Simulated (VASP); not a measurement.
# Co (P6_3/mmc) in VASP: further runs

Runs on Co. Level: LDA. Tasks: single point.

Everything below comes from runs of VASP 6.6.1. Logs are shortened: lines on timing, memory, paths and dates and some standing lists are left out, and cuts for length are marked.

**1. The cell of the first run**

The structure is hexagonal, space group P6_3/mmc (No. 194). The conventional cell has a = 2.427 Å, b = 2.427 Å, c = 3.923 Å, α = 90.00°, β = 90.00°, γ = 120.00°. Within 3.2 Å of Co (site symmetry -6m2) lie 12 Co at 2.41 to 2.43 Å.

**2. Single point, LDA, collinear spin, ferromagnetic start**

Contents of INCAR:

```
SYSTEM = Co
  PREC = Accurate
  ENCUT = 690
  EDIFF = 1E-6
  ISMEAR = 0
  SIGMA = 0.1
  LREAL = .False.
  LASPH = .True.
  NELM = 200
  ALGO = Normal
  ISIF = 2
  LWAVE = .False.
  LCHARG = .True.
  ISPIN = 2
  MAGMOM = 1.558 1.558
  LORBIT = 11
  LMAXMIX = 4
  LELF = .True.
  LVHAR = .True.
  NBANDS = 28
  GGA_COMPAT = .False.
```

Contents of KPOINTS:

```
Automatic mesh
0
Gamma
  15 15 8
  0 0 0
```

Contents of POSCAR:

```
Co
1.0
    2.4273810165      0.0000000000      0.0000000000
   -1.2136905082      2.1021736250      0.0000000000
    0.0000000000      0.0000000000      3.9230481332
Co
2
Direct
    0.3333333333      0.6666666667      0.2500000000
    0.6666666667      0.3333333333      0.7500000000
```

Potentials or basis: VASP PAW LDA potentials, release 64 (Co_sv).

The run is started by

```console
$ cat potpaw_LDA.64/Co_sv/POTCAR > POTCAR
$ mpirun -np 1 vasp_std > vasp.out
```

OUTCAR:

```text
SYSTEM = Co
   PREC = Accurate
   ENCUT = 690
   EDIFF = 1E-6
   ISMEAR = 0
   LREAL = .False.
   LASPH = .True.
   NELM = 200
   ISIF = 2
   ISPIN = 2
   LORBIT = 11

 ion  position               nearest neighbor table
   1  0.333  0.667  0.250-   2 2.41   2 2.41   2 2.41   2 2.41   2 2.41   2 2.41
   2  0.667  0.333  0.750-   1 2.41   1 2.41   1 2.41   1 2.41   1 2.41   1 2.41

  LATTYP: Found a hexagonal cell.
 ALAT       =     2.4273810165
 C/A-ratio  =     1.6161649558

  Lattice vectors:

 A1 = (   2.4273810165,   0.0000000000,   0.0000000000)
 A2 = (  -1.2136905082,   2.1021736250,   0.0000000000)
 A3 = (   0.0000000000,   0.0000000000,   3.9230481332)

Analysis of symmetry for initial positions (statically):
=====================================================================
 Subroutine PRICEL returns:
 Original cell was already a primitive cell.

 Routine SETGRP: Setting up the symmetry group for a
 hexagonal supercell.

 Subroutine GETGRP returns: Found 24 space group operations
 (whereof 12 operations were pure point group operations)
 out of a pool of 24 trial point group operations.

The static configuration has the point symmetry D_3d.
 The point group associated with its full space group is D_6h.

Analysis of symmetry for dynamics (positions and initial velocities):
=====================================================================
 Subroutine PRICEL returns:
 Original cell was already a primitive cell.

 Routine SETGRP: Setting up the symmetry group for a
 hexagonal supercell.

 Subroutine GETGRP returns: Found 24 space group operations
 (whereof 12 operations were pure point group operations)
 out of a pool of 24 trial point group operations.

The dynamic configuration has the point symmetry D_3d.
 The point group associated with its full space group is D_6h.

Analysis of structural, dynamic, and magnetic symmetry:
=====================================================================
 Subroutine PRICEL returns:
 Original cell was already a primitive cell.

 Routine SETGRP: Setting up the symmetry group for a
 hexagonal supercell.

 Subroutine GETGRP returns: Found 24 space group operations
 (whereof 12 operations were pure point group operations)
 out of a pool of 24 trial point group operations.

The overall configuration has the point symmetry D_3d.
 The point group associated with its full space group is D_6h.

 Subroutine INISYM returns: Found 24 space group operations
 (whereof 12 operations are pure point group operations),
 and found     1 'primitive' translations

[... 112 lines left out ...]
   IMIX   =      4    mixing-type and parameters
     AMIX     =   0.40;   BMIX     =  1.00
     AMIX_MAG =   1.60;   BMIX_MAG =  1.00
  volume/ion in A,a.u.               =      10.01        67.55
  Fermi-wavevector in a.u.,A,eV,Ry     =   1.953250  3.691107 51.908730  3.815184
  Thomas-Fermi vector in A             =   2.980113
   LORBIT       =     11    0 simple, 1 ext, 2 COOP (PROOUT), +10 PAW based schemes
   GGA     = CA    functional components
   LHFCALC =     F    Hartree Fock is set to
   AEXX    =    0.0000 exact exchange contribution
   IVDW    =     0    specifies the selected vdW correction
   LEPSILON=     F    determine dielectric tensor
   LRPA    =     F    only Hartree local field effects (RPA)
 spin polarized calculation
 Gauss-broadening in eV      SIGMA  =   0.10
  energy-cutoff  :      690.00
  volume of cell :       20.02
 maximum number of plane-waves:       839
 NGX is ok and might be reduce to    24

 number of electron      33.9999977 magnetization       2.9970923

 Free energy of the ion-electron system (eV)
  ---------------------------------------------------
  ext. energy  EPLUGINS =         0.00000000
  ---------------------------------------------------
  free energy    TOTEN  =       -16.35776584 eV

  energy without entropy =      -16.34908610  energy(sigma->0) =      -16.35342597

 E-fermi :  12.8478     XC(G=0): -14.8412

 val. band max:       12.8409314063   @ k =   0.2667   0.0667   0.3750
 cond. band min:      12.8521718089   @ k =   0.0000   0.0000   0.0000
 fundamental gap:      0.0112404026
 Fermi energy:        12.8477552317

 spin component 1

 k-point     1 :       0.0000    0.0000    0.0000
  band No.  band energies     occupation
      1     -82.0471      1.00000
      2     -81.9613      1.00000
      3     -46.0635      1.00000
      4     -45.6745      1.00000
      5     -45.6745      1.00000
      6     -45.6097      1.00000
[... 733 lines left out ...]
     27      33.3578      0.00000
     28      42.9862      0.00000

 [... further k-points ...]

 spin component 2

 k-point     1 :       0.0000    0.0000    0.0000
  band No.  band energies     occupation
      1     -80.2905      1.00000
      2     -80.1995      1.00000
      3     -44.3755      1.00000
      4     -43.9716      1.00000
      5     -43.9716      1.00000
      6     -43.9030      1.00000
[... 733 lines left out ...]
     27      33.7603      0.00000
     28      43.3953      0.00000

 [... further k-points ...]
[... 5 lines left out ...]
  --------------------------------------------------------------------------------------
  -------------------------------------------------------------------------------------
  Total       -0.1166289     -0.1166289     -0.2330076     -0.0000000      0.0000000      0.0000000
  in kB       -9.3344012     -9.3344012    -18.6487826     -0.0000000      0.0000000      0.0000000
  external PRESSURE =     -12.4391950 kB  Pullay stress =       0.0000000 kB

 VOLUME and BASIS-vectors are now :
 -----------------------------------------------------------------------------
  energy-cutoff  :      690.00
  volume of cell :       20.02
      direct lattice vectors                 reciprocal lattice vectors
     2.427381017  0.000000000  0.000000000     0.411966639  0.237849050  0.000000000
    -1.213690508  2.102173625  0.000000000     0.000000000  0.475698100  0.000000000
     0.000000000  0.000000000  3.923048133     0.000000000  0.000000000  0.254903831

 POSITION                                       TOTAL-FORCE (eV/Angst)
 -----------------------------------------------------------------------------------
     -0.00000      1.40145      0.98076         0.000000      0.000000      0.000000
      1.21369      0.70072      2.94229        -0.000000     -0.000000      0.000000
 -----------------------------------------------------------------------------------
    total drift:                               -0.000000      0.000000     -0.000000

  FREE ENERGIE OF THE ION-ELECTRON SYSTEM (eV)
  ---------------------------------------------------
  free  energy   TOTEN  =       -16.3577658401 eV

  energy  without entropy=      -16.3490861043  energy(sigma->0) =      -16.35342597

 total charge

# of ion       s       p       d       tot
------------------------------------------
    1        2.264   6.139   6.733  15.137
    2        2.264   6.139   6.733  15.137
--------------------------------------------------
tot          4.529  12.278  13.466  30.273

 magnetization (x)

# of ion       s       p       d       tot
------------------------------------------
    1       -0.005  -0.010   1.544   1.528
    2       -0.005  -0.010   1.544   1.528
--------------------------------------------------
tot         -0.010  -0.021   3.087   3.057
```

stdout:

```text
POSCAR found type information on POSCAR Co
 POSCAR found :  1 types and       2 ions
 scaLAPACK will be used
 LDA part: xc-table for (Slater(with rela. corr.)+CA(PZ))
 , standard interpolation
 POSCAR, INCAR and KPOINTS ok, starting setup
 FFT: planning ... GRIDC
 FFT: planning ... GRID_SOFT
 FFT: planning ... GRID
 WAVECAR not read
 entering main loop
```

It took 2.6 min on 1 thread of Intel Xeon Platinum 8259CL at 2.50GHz (Skylake/Cascade Lake), shared host; peak memory 0.25 GiB.

Results:

```
Free energy                                           : -16.3578 eV
Pressure                                              : -1.2 GPa
Net moment                                            : 3.00 μB per cell
Site moments                                          : Co +1.53 μB
Valence electrons inside the program's atomic spheres : Co 15.14
```

Levels at points of the mesh, in eV from the Fermi level:
Spin up:
| k point | band 15 | band 16 | band 17 | band 18 | band 19 | band 20 | band 21 | band 22 |
| --- | --- | --- | --- | --- | --- | --- | --- | --- |
| (0.00, 0.00, 0.00) | -2.19 | -1.79 | -1.79 | -0.51 | -0.51 | -0.16 | 7.18 | 22.53 |
| (0.00, 0.00, 0.50) | -2.64 | -2.64 | -0.86 | -0.86 | -0.86 | -0.86 | 15.94 | 15.94 |
Spin down:
| k point | band 12 | band 13 | band 14 | band 15 | band 16 | band 17 | band 18 | band 19 |
| --- | --- | --- | --- | --- | --- | --- | --- | --- |
| (0.00, 0.00, 0.00) | -1.18 | -1.18 | -0.77 | -0.77 | -0.30 | -0.30 | 0.00 | 1.08 |
| (0.00, 0.00, 0.50) | -1.78 | -1.26 | -1.26 | -1.26 | -1.26 | 0.70 | 0.70 | 0.70 |

**3. Single point, LDA, collinear spin, ferromagnetic start**

Contents of INCAR:

```
ALGO = Normal
EDIFF = 1E-6
ENCUT = 690
GGA_COMPAT = False
ISIF = 2
ISMEAR = 0
ISPIN = 2
LASPH = True
LCHARG = True
LELF = True
LMAXMIX = 4
LORBIT = 11
LREAL = False
LVHAR = True
LWAVE = False
MAGMOM = 1.558 1.558
NBANDS = 28
NELM = 200
PREC = Accurate
SIGMA = 0.3
```

Contents of KPOINTS:

```
k-points
0
Gamma
  15 15 8
```

POSCAR is that of step 2.

Potentials or basis: VASP PAW LDA potentials, release 64 (Co_sv).

The run is started by

```console
$ cat potpaw_LDA.64/Co_sv/POTCAR > POTCAR
$ mpirun -np 1 vasp_std > vasp.out
```

OUTCAR:

```text
EDIFF = 1E-6
   ENCUT = 690
   ISIF = 2
   ISMEAR = 0
   ISPIN = 2
   LASPH = True
   LORBIT = 11
   LREAL = False
   NELM = 200
   PREC = Accurate

 ion  position               nearest neighbor table
   1  0.333  0.667  0.250-   2 2.41   2 2.41   2 2.41   2 2.41   2 2.41   2 2.41
   2  0.667  0.333  0.750-   1 2.41   1 2.41   1 2.41   1 2.41   1 2.41   1 2.41

  LATTYP: Found a hexagonal cell.
 ALAT       =     2.4273810165
 C/A-ratio  =     1.6161649558

  Lattice vectors:

 A1 = (   2.4273810165,   0.0000000000,   0.0000000000)
 A2 = (  -1.2136905082,   2.1021736250,   0.0000000000)
 A3 = (   0.0000000000,   0.0000000000,   3.9230481332)

Analysis of symmetry for initial positions (statically):
=====================================================================
 Subroutine PRICEL returns:
 Original cell was already a primitive cell.

 Routine SETGRP: Setting up the symmetry group for a
 hexagonal supercell.

 Subroutine GETGRP returns: Found 24 space group operations
 (whereof 12 operations were pure point group operations)
 out of a pool of 24 trial point group operations.

The static configuration has the point symmetry D_3d.
 The point group associated with its full space group is D_6h.

Analysis of symmetry for dynamics (positions and initial velocities):
=====================================================================
 Subroutine PRICEL returns:
 Original cell was already a primitive cell.

 Routine SETGRP: Setting up the symmetry group for a
 hexagonal supercell.

 Subroutine GETGRP returns: Found 24 space group operations
 (whereof 12 operations were pure point group operations)
 out of a pool of 24 trial point group operations.

The dynamic configuration has the point symmetry D_3d.
 The point group associated with its full space group is D_6h.

Analysis of structural, dynamic, and magnetic symmetry:
=====================================================================
[... 146 lines left out ...]
 maximum number of plane-waves:       839
 NGX is ok and might be reduce to    24

 number of electron      33.9999977 magnetization       2.7968063

 Free energy of the ion-electron system (eV)
  ---------------------------------------------------
  ext. energy  EPLUGINS =         0.00000000
  ---------------------------------------------------
  free energy    TOTEN  =       -16.40038535 eV

  energy without entropy =      -16.28942309  energy(sigma->0) =      -16.34490422

 E-fermi :  12.8507     XC(G=0): -14.8424

 val. band max:       12.8449788815   @ k =   0.0000   0.0000   0.0000
 cond. band min:      12.8513059448   @ k =   0.0667   0.0000   0.2500
 fundamental gap:      0.0063270633
 Fermi energy:        12.8506628440

 spin component 1

 k-point     1 :       0.0000    0.0000    0.0000
  band No.  band energies     occupation
      1     -82.0056      1.00000
      2     -81.9197      1.00000
      3     -46.0228      1.00000
      4     -45.6342      1.00000
      5     -45.6342      1.00000
      6     -45.5694      1.00000
[... 733 lines left out ...]
     27      33.3690      0.00000
     28      42.9972      0.00000

 [... further k-points ...]

 spin component 2

 k-point     1 :       0.0000    0.0000    0.0000
  band No.  band energies     occupation
      1     -80.3653      1.00000
      2     -80.2746      1.00000
      3     -44.4479      1.00000
      4     -44.0436      1.00000
      5     -44.0436      1.00000
      6     -43.9751      1.00000
[... 733 lines left out ...]
     27      33.7437      0.00000
     28      43.3777      0.00000

 [... further k-points ...]
[... 5 lines left out ...]
  --------------------------------------------------------------------------------------
  -------------------------------------------------------------------------------------
  Total       -0.2534507     -0.2534507     -0.3646909     -0.0000000      0.0000000      0.0000000
  in kB      -20.2849466    -20.2849466    -29.1880677     -0.0000000      0.0000000      0.0000000
  external PRESSURE =     -23.2526536 kB  Pullay stress =       0.0000000 kB

 VOLUME and BASIS-vectors are now :
 -----------------------------------------------------------------------------
  energy-cutoff  :      690.00
  volume of cell :       20.02
      direct lattice vectors                 reciprocal lattice vectors
     2.427381017  0.000000000  0.000000000     0.411966639  0.237849050  0.000000000
    -1.213690508  2.102173625  0.000000000     0.000000000  0.475698100  0.000000000
     0.000000000  0.000000000  3.923048133     0.000000000  0.000000000  0.254903831

 POSITION                                       TOTAL-FORCE (eV/Angst)
 -----------------------------------------------------------------------------------
     -0.00000      1.40145      0.98076         0.000000      0.000000      0.000000
      1.21369      0.70072      2.94229        -0.000000     -0.000000      0.000000
 -----------------------------------------------------------------------------------
    total drift:                               -0.000000      0.000000     -0.000000

  FREE ENERGIE OF THE ION-ELECTRON SYSTEM (eV)
  ---------------------------------------------------
  free  energy   TOTEN  =       -16.4003853458 eV

  energy  without entropy=      -16.2894230900  energy(sigma->0) =      -16.34490422

 total charge

# of ion       s       p       d       tot
------------------------------------------
    1        2.264   6.139   6.733  15.136
    2        2.264   6.139   6.733  15.136
--------------------------------------------------
tot          4.529  12.278  13.466  30.273

 magnetization (x)

# of ion       s       p       d       tot
------------------------------------------
    1       -0.005  -0.010   1.441   1.427
    2       -0.005  -0.010   1.441   1.427
--------------------------------------------------
tot         -0.009  -0.020   2.883   2.854
```

OSZICAR:

```text
N       E                     dE             d eps       ncg     rms          rms(c)
DAV:   1     0.613046836453E+03    0.61305E+03   -0.22012E+04 21192   0.497E+03
DAV:   2     0.251719416185E+02   -0.58787E+03   -0.56184E+03 23180   0.104E+03
DAV:   3    -0.184171812907E+02   -0.43589E+02   -0.42399E+02 23024   0.287E+02
DAV:   4    -0.190091722034E+02   -0.59199E+00   -0.59139E+00 22184   0.291E+01
DAV:   5    -0.190384621835E+02   -0.29290E-01   -0.29289E-01 20756   0.631E+00    0.179E+01
DAV:   6    -0.170788707670E+02    0.19596E+01   -0.11259E+01 19924   0.109E+02    0.131E+01
DAV:   7    -0.164218897973E+02    0.65698E+00   -0.22651E+00 19248   0.463E+01    0.411E+00
DAV:   8    -0.164091211523E+02    0.12769E-01   -0.54279E-02 22680   0.356E+00    0.176E+00
DAV:   9    -0.164012068483E+02    0.79143E-02   -0.40420E-03 24884   0.181E+00    0.559E-01
DAV:  10    -0.164003680200E+02    0.83883E-03   -0.17890E-03 21108   0.143E+00    0.121E-01
DAV:  11    -0.164003816274E+02   -0.13607E-04   -0.44058E-05 20988   0.126E-01    0.530E-02
DAV:  12    -0.164003852856E+02   -0.36582E-05   -0.39060E-06 19992   0.364E-02    0.837E-03
DAV:  13    -0.164003853458E+02   -0.60176E-07   -0.35619E-07  8960   0.204E-02
   1 F= -.16400385E+02 E0= -.16344904E+02  d E =-.110962E+00  mag=     2.7972
```

stdout:

```text
POSCAR found type information on POSCAR Co
 POSCAR found :  1 types and       2 ions
 scaLAPACK will be used
 LDA part: xc-table for (Slater(with rela. corr.)+CA(PZ))
 , standard interpolation
 POSCAR, INCAR and KPOINTS ok, starting setup
 FFT: planning ... GRIDC
 FFT: planning ... GRID_SOFT
 FFT: planning ... GRID
 WAVECAR not read
 entering main loop
```

It took 1.7 min on 1 thread of Intel Xeon Platinum 8488C (Sapphire Rapids), shared host; peak memory 0.25 GiB.

What came out:

```yaml
Free_energy: -16.4004 eV
Pressure: -2.3 GPa
Net_moment: 2.80 μB per cell
Site_moments: Co +1.43 μB
Valence_electrons_inside_the_program's_atomic_spheres: Co 15.14
```

Caveat: so wide a smearing shifts energies and pressures.
